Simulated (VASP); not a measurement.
# Si8HC in VASP: a series of runs

The runs below take Si8HC through single point, with LDA.

Program: VASP 6.6.1. These are calculated values, not measurements. Logs are shortened: lines on timing, memory, paths and dates and some standing lists are left out, and cuts for length are marked.

## (1) The cell of the first run

The cell holds a slab with vacuum, 10 atoms: a = 3.802 Å, b = 6.289 Å, c = 20.796 Å, α = 90.00°, β = 90.00°, γ = 90.00°.

## (2) Single point, LDA, collinear spin

The input, INCAR:

```
PREC     = Accurate       # precision mode
ENCUT    = 520            # plane-wave cutoff, eV
EDIFF    = 1E-6           # SCF threshold, eV
ISMEAR   = 0              # smearing method
SIGMA    = 0.05           # smearing width, eV
LREAL    = F              # projectors in reciprocal space
LASPH    = T              # aspherical terms in the spheres
NELM     = 150            # most SCF steps
ALGO     = Normal         # electronic algorithm
ISIF     = 2              # what is computed and relaxed
LWAVE    = F              # write WAVECAR
LCHARG   = F              # write CHGCAR
ISPIN    = 2              # spin polarisation
MAGMOM   = 0 0 0 0 0 0 0 0 1 0 # initial moments
LORBIT   = 11             # projections on sites
LDIPOL   = T            
IDIPOL   = 3            
DIPOL    = 0.5 0.5 0.329
GGA      = CA             # functional
NBANDS   = 34             # bands
```

The input, KPOINTS:

```
Automatic mesh
0
Gamma
  7 4 1
```

The input, POSCAR:

```
Si8HC
1.0
    3.8016851341      0.0000000000      0.0000000000
    0.0000000000      6.2886938855      0.0000000000
    0.0000000000      0.0000000000     20.7958973402
Si C H
8 1 1
Direct
    0.0000000000      0.9369639535      0.1923456312
    0.0000000000      0.5630360465      0.1923456312
    0.5000000000      0.4369639535      0.2451181540
    0.5000000000      0.0630360465      0.2451181540
    0.5000000000      0.9330298456      0.3512004366
    0.5000000000      0.5669701544      0.3512004366
    0.0000000000      0.4261576321      0.3941112618
    0.0000000000      0.0738423679      0.3941112618
    0.3333333333      0.9261576321      0.4338608400
    0.3333333333      0.9261576321      0.4863788360
```

Potentials or basis: VASP PAW LDA potentials, release 64 (Si, C, H).

On the command line:

```
> cat potpaw_LDA.64/Si/POTCAR potpaw_LDA.64/C/POTCAR potpaw_LDA.64/H/POTCAR > POTCAR
> mpirun -np 1 vasp_std > vasp.out
```

OUTCAR:

```text
PREC = Accurate
   ENCUT = 520
   EDIFF = 1E-6
   ISMEAR = 0
   LREAL = F
   LASPH = T
   NELM = 150
   ISIF = 2
   ISPIN = 2
   LORBIT = 11
   GGA = CA

 ion  position               nearest neighbor table
   1  0.000  0.937  0.192-   4 2.33   4 2.33   2 2.35
   2  0.000  0.563  0.192-   3 2.33   3 2.33   1 2.35
   3  0.500  0.437  0.245-   2 2.33   2 2.33   4 2.35   6 2.35
   4  0.500  0.063  0.245-   1 2.33   1 2.33   3 2.35   5 2.35
   5  0.500  0.933  0.351-   9 1.83   8 2.28   8 2.28   6 2.30   4 2.35
   6  0.500  0.567  0.351-   7 2.28   7 2.28   5 2.30   3 2.35
   7  0.000  0.426  0.394-   8 2.22   6 2.28   6 2.28
   8  0.000  0.074  0.394-   9 1.78   7 2.22   5 2.28   5 2.28
   9  0.333  0.926  0.434-  10 1.09   8 1.78   5 1.83
  10  0.333  0.926  0.486-   9 1.09

  LATTYP: Found a simple orthorhombic cell.
 ALAT       =     3.8016851341
 B/A-ratio  =     1.6541858843
 C/A-ratio  =     5.4701787777

  Lattice vectors:

 A1 = (   3.8016851341,   0.0000000000,   0.0000000000)
 A2 = (   0.0000000000,   6.2886938855,   0.0000000000)
 A3 = (   0.0000000000,   0.0000000000,  20.7958973402)

Analysis of symmetry for initial positions (statically):
=====================================================================
 Subroutine PRICEL returns:
 Original cell was already a primitive cell.

 Routine SETGRP: Setting up the symmetry group for a
 simple orthorhombic supercell.

 Subroutine GETGRP returns: Found  1 space group operations
 (whereof  1 operations were pure point group operations)
 out of a pool of  8 trial point group operations.

The static configuration has the point symmetry C_1 .

Analysis of symmetry for dynamics (positions and initial velocities):
=====================================================================
 Subroutine PRICEL returns:
 Original cell was already a primitive cell.

 Routine SETGRP: Setting up the symmetry group for a
 simple orthorhombic supercell.

 Subroutine GETGRP returns: Found  1 space group operations
 (whereof  1 operations were pure point group operations)
 out of a pool of  8 trial point group operations.

The dynamic configuration has the point symmetry C_1 .

Analysis of structural, dynamic, and magnetic symmetry:
=====================================================================
 Subroutine PRICEL returns:
 Original cell was already a primitive cell.

 Routine SETGRP: Setting up the symmetry group for a
 simple orthorhombic supercell.

 Subroutine GETGRP returns: Found  1 space group operations
 (whereof  1 operations were pure point group operations)
 out of a pool of  8 trial point group operations.

The overall configuration has the point symmetry C_1 .

 Subroutine INISYM returns: Found  1 space group operations
 (whereof  1 operations are pure point group operations),
 and found     1 'primitive' translations

----------------------------------------------------------------------------------------

                                     Primitive cell

  volume of cell :     497.1807

  direct lattice vectors                    reciprocal lattice vectors
     3.801685134  0.000000000  0.000000000     0.263041247  0.000000000  0.000000000
     0.000000000  6.288693885  0.000000000     0.000000000  0.159015531  0.000000000
     0.000000000  0.000000000 20.795897340     0.000000000  0.000000000  0.048086408

  length of vectors
     3.801685134  6.288693885 20.795897340     0.263041247  0.159015531  0.048086408

  position of ions in fractional coordinates (direct lattice)
     0.000000000  0.936963953  0.192345631
     0.000000000  0.563036047  0.192345631
     0.500000000  0.436963953  0.245118154
     0.500000000  0.063036047  0.245118154
     0.500000000  0.933029846  0.351200437
     0.500000000  0.566970154  0.351200437
[... 69 lines left out ...]
 SYSTEM =  unknown system
   PREC   = accura    normal or accurate (medium, high low for compatibility)
   ISTART =      0    job   : 0-new  1-cont  2-samecut
   ICHARG =      2    charge: 1-file 2-atom 10-const
   ISPIN  =      2    spin polarized calculation?
   LNONCOLLINEAR =      F non collinear calculations
   LSORBIT =      F    spin-orbit coupling
   LASPH  =      T    aspherical Exc in radial PAW
   ENCUT  =  520.0 eV  38.22 Ry    6.18 a.u.   7.07 11.69 38.67*2*pi/ulx,y,z
   NELM   =    150;   NELMIN=  2; NELMDL= -5     # of ELM steps
   EDIFF  = 0.1E-05   stopping-criterion for ELM
   LREAL  =      F    real-space projection
   EDIFFG = 0.1E-04   stopping-criterion for IOM
   NSW    =      0    number of steps for IOM
   IBRION =     -1    ionic relax: 0-MD 1-quasi-New 2-CG
   NFREE  =      0    steps in history (QN), initial steepest desc. (CG)
   ISIF   =      2    stress and relaxation
   ISYM   =      2    0-nonsym 1-usesym 2-fastsym
   POTIM  = 0.5000    time-step for ionic-motion
   TEBEG  =    0.0;   TEEND  =   0.0 temperature during run
   PSTRESS=    0.0 pullay stress
   NELECT =      37.0000    total number of electrons
   NUPDOWN=      -1.0000    fix difference up-down
   EMIN   =  10.00;   EMAX   =-10.00  energy-range for DOS
   EFERMI =   0.00;   METHOD = LEGACY
   ISMEAR =     0;   SIGMA  =   0.05  broadening in eV -4-tet -1-fermi 0-gaus
   EFERMI_NEDOS =   21; number of points for ismear=-14 and -15
   IALGO  =     38    algorithm
   IMIX   =      4    mixing-type and parameters
     AMIX     =   0.40;   BMIX     =  1.00
     AMIX_MAG =   1.60;   BMIX_MAG =  1.00
  volume/ion in A,a.u.               =      49.72       335.51
  Fermi-wavevector in a.u.,A,eV,Ry     =   0.688606  1.301276  6.451582  0.474178
  Thomas-Fermi vector in A             =   1.769454
   LORBIT       =     11    0 simple, 1 ext, 2 COOP (PROOUT), +10 PAW based schemes
   GGA     = CA    functional components
   LHFCALC =     F    Hartree Fock is set to
   AEXX    =    0.0000 exact exchange contribution
   IVDW    =     0    specifies the selected vdW correction
   LEPSILON=     F    determine dielectric tensor
   LRPA    =     F    only Hartree local field effects (RPA)
 spin polarized calculation
 Gauss-broadening in eV      SIGMA  =   0.05
  energy-cutoff  :      520.00
  volume of cell :      497.18
 maximum number of plane-waves:     13430
   NGX = 15   NGY = 23   NGZ = 77

 dipolmoment           0.000000      0.000000      0.087451 electrons x Angstroem

 number of electron      37.0000000 magnetization       0.0000976

 dipolmoment           0.000000      0.000000     -0.077143 electrons x Angstroem

 Free energy of the ion-electron system (eV)
  ---------------------------------------------------
  ext. energy  EPLUGINS =         0.00000000
  ---------------------------------------------------
  free energy    TOTEN  =       -54.26352745 eV

  energy without entropy =      -54.25248798  energy(sigma->0) =      -54.25800772

 E-fermi :  -1.1179     XC(G=0):  -4.0001

 val. band max:       -1.1436118500   @ k =   0.4286  -0.2500   0.0000
 cond. band min:      -1.1100071767   @ k =   0.0000   0.2500   0.0000
 fundamental gap:      0.0336046734
 Fermi energy:        -1.1178991001

 spin component 1

 k-point     1 :       0.0000    0.0000    0.0000
  band No.  band energies     occupation
      1     -14.7268      1.00000
      2     -12.3126      1.00000
      3     -11.0944      1.00000
      4     -10.1403      1.00000
      5      -9.1150      1.00000
      6      -8.6700      1.00000
[... 484 lines left out ...]
     29       3.6603      0.00000
     30       3.7759      0.00000
 Fermi energy:        -1.1178991001

 spin component 2

 k-point     1 :       0.0000    0.0000    0.0000
  band No.  band energies     occupation
      1     -14.7268      1.00000
      2     -12.3126      1.00000
      3     -11.0944      1.00000
      4     -10.1403      1.00000
      5      -9.1149      1.00000
      6      -8.6700      1.00000
[... 484 lines left out ...]
     29       3.6603      0.00000
     30       3.7759      0.00000
 [bands above 30 left out]

------------------------ aborting loop because EDIFF is reached ----------------------------------------

 vacuum level on the upper side and lower side of the slab       (xc-potential included)        -0.291         0.279

  FORCE on cell =-STRESS in cart. coord.  units (eV):
  Direction    XX          YY          ZZ          XY          YZ          ZX
  --------------------------------------------------------------------------------------
  -------------------------------------------------------------------------------------
  Total        4.1765115      1.3927456      0.2883072     -2.1995021      1.1491570      0.0551162
  in kB       13.4589133      4.4881578      0.9290774     -7.0879510      3.7031875      0.1776134
  external PRESSURE =       6.2920495 kB  Pullay stress =       0.0000000 kB

 VOLUME and BASIS-vectors are now :
 -----------------------------------------------------------------------------
  energy-cutoff  :      520.00
  volume of cell :      497.18
      direct lattice vectors                 reciprocal lattice vectors
     3.801685134  0.000000000  0.000000000     0.263041247  0.000000000  0.000000000
     0.000000000  6.288693885  0.000000000     0.000000000  0.159015531  0.000000000
     0.000000000  0.000000000 20.795897340     0.000000000  0.000000000  0.048086408

 POSITION                                       TOTAL-FORCE (eV/Angst)
 -----------------------------------------------------------------------------------
      0.00000      5.89228      4.00000        -0.130459     -0.407125      0.426918
      0.00000      3.54076      4.00000         0.012214      0.482964      0.696019
      1.90084      2.74793      5.09745         0.060280     -0.203523     -0.680898
      1.90084      0.39641      5.09745        -0.095854      0.135118     -0.866062
      1.90084      5.86754      7.30353         1.388269     -1.492637      0.085827
      1.90084      3.56550      7.30353         0.101395      0.093417     -0.292308
      0.00000      2.67997      8.19590        -0.140331      0.757708      0.060193
      0.00000      0.46437      8.19590        -1.158634      0.329540      0.548012
      1.26723      5.82432      9.02253        -0.777201      0.529129     -0.015691
      1.26723      5.82432     10.11468         0.740321     -0.224590      0.037989
 -----------------------------------------------------------------------------------
    total drift:                               -0.000001     -0.000033      0.000052

  FREE ENERGIE OF THE ION-ELECTRON SYSTEM (eV)
  ---------------------------------------------------
  free  energy   TOTEN  =       -54.2635274517 eV

  energy  without entropy=      -54.2524879810  energy(sigma->0) =      -54.25800772

 vacuum level on the upper side and lower side of the slab         3.202         3.787

 total charge

# of ion       s       p       d       tot
------------------------------------------
    1        0.804   0.857   0.000   1.661
    2        0.806   0.850   0.000   1.656
    3        0.776   0.916   0.000   1.691
    4        0.780   0.904   0.000   1.684
    5        0.748   0.992   0.000   1.740
    6        0.781   0.943   0.000   1.724
    7        0.805   0.911   0.000   1.716
    8        0.781   0.995   0.000   1.776
    9        0.858   1.624   0.000   2.482
   10        0.591   0.051   0.000   0.642
--------------------------------------------------
tot          7.730   9.042   0.000  16.772

 magnetization (x)

# of ion       s       p       d       tot
------------------------------------------
    1        0.000   0.000   0.000   0.000
    2        0.000   0.000   0.000   0.000
    3        0.000   0.000   0.000   0.000
    4        0.000   0.000   0.000   0.000
    5        0.000   0.000   0.000   0.000
    6        0.000   0.000   0.000   0.000
    7        0.000   0.000   0.000   0.000
    8        0.000  -0.000   0.000  -0.000
    9        0.000   0.000   0.000   0.000
   10       -0.000   0.000   0.000  -0.000
--------------------------------------------------
tot          0.000   0.000   0.000   0.000
```

Wall time 24 min (1 thread of Intel Xeon 8481C, shared host); peak memory 0.67 GiB.

What came out:

| Quantity | Value |
| --- | --- |
| Free energy | -54.2635 eV |
| Largest force | 2.040 eV/Å |
| Net moment | 0.00 μB per cell |
| Valence electrons inside the program's atomic spheres | Si 1.66, 1.69, 1.68, 1.74, 1.72, 1.78 (each value once); C 2.48; H 0.64 |

Forces in eV/Å, atoms in the order of the input:
```
Si  -0.130 -0.407  0.427
Si   0.012  0.483  0.696
Si   0.060 -0.204 -0.681
Si  -0.096  0.135 -0.866
Si   1.388 -1.493  0.086
Si   0.101  0.093 -0.292
Si  -0.140  0.758  0.060
Si  -1.159  0.330  0.548
C   -0.777  0.529 -0.016
H    0.740 -0.225  0.038
```

(Part 1 of 2 ends here.)
